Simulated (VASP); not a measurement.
A run of VASP 6.6.1 is set up as follows.

POSCAR

```
TiH
1.0
    0.0000000000      2.1171961667      2.1171961667
    2.1171961667      0.0000000000      2.1171961667
    2.1171961667      2.1171961667      0.0000000000
Ti H
1 1
Direct
    0.0000000000      0.0000000000      0.0000000000
    0.5000000000      0.5000000000      0.5000000000
```

The input INCAR.step1:

```
SYSTEM = TiH
PREC = Accurate
ENCUT = 550
ISMEAR = 1
SIGMA = 0.05
LREAL = .FALSE.
LASPH = .TRUE.
NELM = 120
NBANDS = 14
GGA = PE
ALGO = Normal
EDIFF = 1E-5
LWAVE = .TRUE.
LCHARG = .FALSE.
GGA_COMPAT = .FALSE.
```

Contents of INCAR.step2:

```
SYSTEM = TiH
PREC = Accurate
ENCUT = 550
EDIFF = 1E-6
ISMEAR = 1
SIGMA = 0.05
LREAL = .FALSE.
LASPH = .TRUE.
NELM = 120
ALGO = Normal
ISIF = 2
LWAVE = .FALSE.
LCHARG = .TRUE.
METAGGA = R2SCAN
LMIXTAU = .TRUE.
IVDW = 12
VDW_S6 = 1.0
VDW_S8 = 0.78981345
VDW_A1 = 0.49484001
VDW_A2 = 5.73083694
LELF = .TRUE.
LVHAR = .TRUE.
NBANDS = 14
ISTART = 1
GGA_COMPAT = .FALSE.
```

File KPOINTS:

```
Automatic mesh
0
G
  9 9 9
  0 0 0
```

Potentials or basis: VASP PAW PBE potentials, release 64 (Ti_sv, H).

Run with:

```sh
$ cat potpaw_PBE.64/Ti_sv/POTCAR potpaw_PBE.64/H/POTCAR > POTCAR
$ cp INCAR.step1 INCAR
$ mpirun -np 1 vasp_std > vasp.out
$ cp INCAR.step2 INCAR
$ mpirun -np 1 vasp_std > vasp.out
```

(1) What does it give for the band gap on the k mesh?

(2) What does it give for the dispersion energy per atom?

Results:

(1) zero (an odd number of electrons rules out a gap without spin polarisation).

(2) -0.174 eV.

Caveat: the cell stands under tension; an odd number of electrons without spin polarisation forces a metal; a magnetic or distorted state may lie lower.

The r2SCAN+D3(BJ) single point behind this (2 atoms in its input) took 34 s of wall time on one MPI rank of Intel Xeon 8481C. The host was shared, so the time is rough.
